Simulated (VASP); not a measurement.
A run of VASP 6.6.1:

The input INCAR:

```
PREC = Accurate
ENCUT = 520
EDIFF = 1E-7
ISMEAR = 0
SIGMA = 0.1
LREAL = False
LASPH = True
NELM = 60
ALGO = Normal
ISIF = 2
LWAVE = False
LCHARG = False
GGA = PE
NBANDS = 26
```

The input KPOINTS:

```
Automatic mesh
0
Gamma
  6 6 4
```

POSCAR

```
In2SiS
1.0
    4.7344347537      0.0000000031      0.0000000000
   -2.3672173795      4.1001407677      0.0000000000
    0.0000000000      0.0000000000      5.6501972420
In Si S
2 1 1
Direct
    0.3333333333      0.6666666667      0.0000000000
    0.0000000000      0.0000000000      0.0000000000
    0.0000000000      0.0000000000      0.5000000000
    0.6666666667      0.3333333333      0.5000000000
```

Potentials or basis: VASP PAW PBE potentials, release 64 (In_d, Si, S).

The run is started by

```console
$ cat potpaw_PBE.64/In_d/POTCAR potpaw_PBE.64/Si/POTCAR potpaw_PBE.64/S/POTCAR > POTCAR
$ mpirun -np 1 vasp_std > vasp.out
```

Hardware: 1 thread of Intel(R) Xeon(R) 6975P-C (Granite Rapids), with other jobs on the host.

Question: Estimate the wall time of this run.

Answer: It took 31 s on 1 thread of Intel(R) Xeon(R) 6975P-C (Granite Rapids), with other jobs on the host, peak memory 0.25 GiB. Counts: scf iterations 15, k points 21.
